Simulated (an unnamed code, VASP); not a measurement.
One calculation of Ti, two programs

INCAR

```
SYSTEM = Ti
PREC = Accurate
ENCUT = 520
EDIFF = 1E-6
ISMEAR = 0
SIGMA = 0.15
LREAL = .False.
LASPH = .True.
NELM = 60
ALGO = Fast
ISIF = 2
LWAVE = .False.
LCHARG = .False.
GGA = PE
NBANDS = 19
```

Contents of KPOINTS:

```
Automatic mesh
0
Gamma
  18 18 10
  0 0 0
```

Contents of POSCAR:

```
Ti
1.0
    3.0117133059      0.0000000000      0.0000000000
   -1.5058566529      2.6082202318      0.0000000000
    0.0000000000      0.0000000000      4.7668212338
Ti
2
Direct
    0.2950453264      0.6666666667      0.2500000000
    0.7049546736      0.3333333333      0.7500000000
```

Input for the unnamed code:

```yaml
crystal:
  lattice:
    - [3.0117133059, 0.0, 0.0]
    - [-1.5058566529, 2.6082202318, 0.0]
    - [0.0, 0.0, 4.7668212338]
  atoms:
    - { symbol: Ti, position: [0.2950453264, 0.6666666667, 0.25] }
    - { symbol: Ti, position: [0.7049546736, 0.3333333333, 0.75] }
basis:
  ecutwfc: 520.0
kpoints:
  mp_grid: { grid: [18, 18, 10] }
hamiltonian:
  xc: pbe
  pseudopotentials: { kind: paw, paw: { folder: soft_1 } }
scf:
  occupations: { method: gaussian, width: 0.15 }
output:
  forces: true
  stress: true
  eigenvalues: true
```

Change from the starting cell: mode 4 frozen in at -0.113 Å, equal normal strain along x, y and z +0.0250.

Alike in both runs: task single point; functional PBE; k mesh 18 × 18 × 10; occupations gaussian, width 0.15 eV; no spin polarisation.

```csv
,VASP,unnamed code
version,VASP 6.6.1,unnamed code
potentials or method,"VASP PAW PBE potentials, release 64 (Ti_sv)","scalar-relativistic, plane waves, PAW"
plane-wave cutoff (eV),520,520
valence electrons in the cell,24,24
```

```csv
,VASP,unnamed code,unnamed code less VASP
gap on the k mesh at the Fermi level (eV),none,none,-
pressure (GPa),-7.5,-7.3,+0.24
"traceless stress, the component that is largest in VASP (GPa)",2.29,2.31,+0.028
rms of the force components (eV/Å),0.178,0.179,+0.0005
```

Atom by atom the forces differ by 0.001 eV/Å (rms over components). A gap of «none» marks a metal or a gap that the smearing closes. With one functional, cell and mesh, what is left measures potentials, basis and numerics.

How long it took:

|  | unnamed code | VASP |
| --- | --- | --- |
| wall time | 58 s | not given |
| run on | 1 thread | 1 core |
| processor | Arm Neoverse N1 | virtual AMD Turin |
| launch command | `dft run input.yaml --threads 1 --pin off --max-ram 2048MiB --backend cpu --events-out ev --progress --plain --runs-dir out` | `mpirun -np 1 vasp_std > vasp.out` |

Each time is that of a single run on a shared host, so it is rough. A time includes anything else that the run computed. The unnamed code was a development build. These times show the scale of the cost.
